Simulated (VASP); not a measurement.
# SrAl15O24 (a cell with a defect): single point with PBE

System: SrAl15O24 (a cell with a defect).

```xyz
40
Lattice="2.4039 1.3879 4.3742 -4.8079 2.7758 8.7484 0.0000 -5.5517 8.7484" Properties=species:S:1:pos:R:3 pbc="T T T"
Al    0.0849    0.0318    8.6345
Al   -0.0270    0.0099    1.9675
Al   -0.0075    0.0054    4.6312
Al    0.0028   -2.8721   12.8937
Al   -0.0482   -2.8221   15.5632
Al    0.0720   -2.8085    6.2960
Al    0.0108   -2.7971    9.0864
Al   -2.5110    1.4417   12.8954
Al   -2.3819    1.4427   15.5456
Al   -2.4333    1.4445    6.2690
Al   -2.4283    1.4149    9.0199
Al   -2.4069   -1.3896   17.2796
Al   -2.4425   -1.3771   19.9413
Al   -2.4501   -1.4221   10.6394
Al   -2.4225   -1.4230   13.3620
Sr    0.0204    0.0503   11.6630
O     0.9500   -1.3789    5.4543
O     1.6995    0.1271    7.6812
O    -1.6744   -0.0084    5.3926
O     0.7168    1.4971    5.4751
O    -0.2457   -1.5690    7.7285
O    -0.9722    1.3382    7.6509
O     0.9263   -4.1592    9.8518
O     1.6714   -2.6534   12.0388
O    -1.7182   -2.8833    9.7355
O     0.8464   -1.3164    9.8477
O    -0.7718   -4.2987   11.9930
O    -1.1415   -1.7582   12.0253
O    -1.5730   -0.1022    9.6512
O    -0.9878    1.9237   12.0184
O    -4.0849    1.3120    9.8920
O    -1.6965    2.9140    9.8018
O    -3.1011   -0.1089   11.9704
O    -3.3899    2.8348   12.0487
O    -1.4856   -2.7801   14.2364
O    -0.8144   -1.2956   16.3323
O    -4.0722   -1.5152   14.1686
O    -1.6403    0.1176   14.0688
O    -3.1685   -2.7755   16.3409
O    -3.2043   -0.0744   16.2670
```

```
Program                : VASP 6.6.1
Task                   : single point
Functional             : PBE
Potentials or basis    : VASP PAW PBE potentials, release 64 (Al, Sr_sv, O)
Cutoff                 : 520 eV
k mesh                 : 1 × 1 × 1
Occupations            : fermi-dirac, width 0.01 eV
Spin                   : no spin polarisation
Dipole correction      : no
Charge                 : 1
Further INCAR settings : LREAL = Auto; ALGO = Normal; EDIFF = 1e-06; NBANDS = 126; NELECT = 198.0
```

* Largest force: 1.325 eV/Å

Forces in eV/Å, atoms in the order of the input:
```
Al  -0.035 -0.231 -0.122
Al  -0.075  0.076 -0.120
Al   0.007  0.086  0.076
Al   0.020 -0.005 -0.070
Al   0.060 -0.012  0.026
Al  -0.145  0.149  0.173
Al   0.032  0.212 -0.109
Al   0.070 -0.156 -0.129
Al   0.080 -0.092  0.113
Al  -0.101 -0.018  0.066
Al   0.054 -0.052  0.041
Al   0.003  0.006 -0.111
Al   0.076  0.005 -0.008
Al   0.025  0.113  0.062
Al  -0.039  0.125 -0.118
Sr   0.805 -1.052  0.021
O    0.164 -0.367  0.037
O   -0.161  0.465  0.094
O    0.291 -0.348 -0.089
O    0.343 -0.678 -0.033
O   -0.109  0.773 -0.475
O   -0.251  0.504 -0.033
O    0.263 -0.459  0.049
O   -0.200  0.378 -0.017
O    0.316 -0.298 -0.129
O    0.212 -0.602  0.161
O   -0.302  0.624  0.107
O   -0.681  0.388 -0.109
O   -0.337  0.286  0.084
O   -0.253  0.394  0.071
O    0.137 -0.344  0.030
O    0.305 -0.648  0.006
O   -0.519  0.630  0.094
O   -0.234  0.299 -0.013
O    0.255 -0.387  0.024
O   -0.363  0.130  0.111
O    0.189 -0.524  0.050
O    0.512 -0.622  0.045
O   -0.185  0.723  0.060
O   -0.226  0.526  0.085
```

Levels at points of the mesh, in eV from the Fermi level:
```csv
k point,band 96,band 97,band 98,band 99,band 100,band 101,band 102,band 103
"(0.00, 0.00, 0.00)",-0.44,-0.39,-0.19,0.00,0.00,5.76,8.02,8.14
```

It took 4.8 min on 1 thread of Intel(R) Xeon(R) Processor (Emerald Rapids) (shared host), peak memory 0.55 GiB.

Caveat: the k points lie up to 1.22 Å⁻¹ apart, too coarse for converged energies, forces and pressures; the cell carries a net charge on a neutralising background, which shifts energy and pressure; the cell is charged against a uniform background, so pressure and absolute levels hang on convention.
